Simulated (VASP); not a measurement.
A run of VASP 6.6.1:

POSCAR

```
NbAs
1.0
   -1.7287791059      1.7287791059      5.8851427532
    1.7287791059     -1.7287791059      5.8851427532
    1.7287791059      1.7287791059     -5.8851427532
Nb As
2 2
Direct
    0.4991388143     -0.0008611857      0.5000000000
    0.7491388143      0.7491388143      0.0000000000
    0.9168611857      0.4168611857      0.5000000000
    0.1668611857      0.1668611857      0.0000000000
```

Contents of INCAR.step1:

```
SYSTEM = NbAs
ALGO = Normal
EDIFF = 1E-4
ENCUT = 520
GGA = PE
ISMEAR = -1
LASPH = .TRUE.
LCHARG = .FALSE.
LREAL = .FALSE.
LWAVE = .TRUE.
NBANDS = 26
NELM = 100
PREC = Accurate
SIGMA = 0.05
```

The input INCAR.step2:

```
SYSTEM = NbAs
ALGO = Normal
EDIFF = 1E-7
ENCUT = 520
ISIF = 2
ISMEAR = -1
ISTART = 1
LASPH = .TRUE.
LCHARG = .TRUE.
LELF = .TRUE.
LMIXTAU = .TRUE.
LREAL = .FALSE.
LVHAR = .TRUE.
LWAVE = .FALSE.
METAGGA = R2SCAN
NBANDS = 26
NELM = 100
PREC = Accurate
SIGMA = 0.05
```

The input KPOINTS:

```
k-points
0
G
  11 11 11
  0 0 0
```

Potentials or basis: VASP PAW PBE potentials, release 64 (Nb_sv, As).

Run with:

```bash
$ cat potpaw_PBE.64/Nb_sv/POTCAR potpaw_PBE.64/As/POTCAR > POTCAR
$ cp INCAR.step1 INCAR
$ mpirun -np 1 vasp_std > vasp.out
$ cp INCAR.step2 INCAR
$ mpirun -np 1 vasp_std > vasp.out
```

Hardware: 1 thread of AMD EPYC 7R13, with other jobs on the host.

Problem. How long does it take, and how much memory?

Solution. Run time: 36 min on 1 thread of AMD EPYC 7R13, on a shared host, peak memory 0.49 GiB. Counts: k points 126.
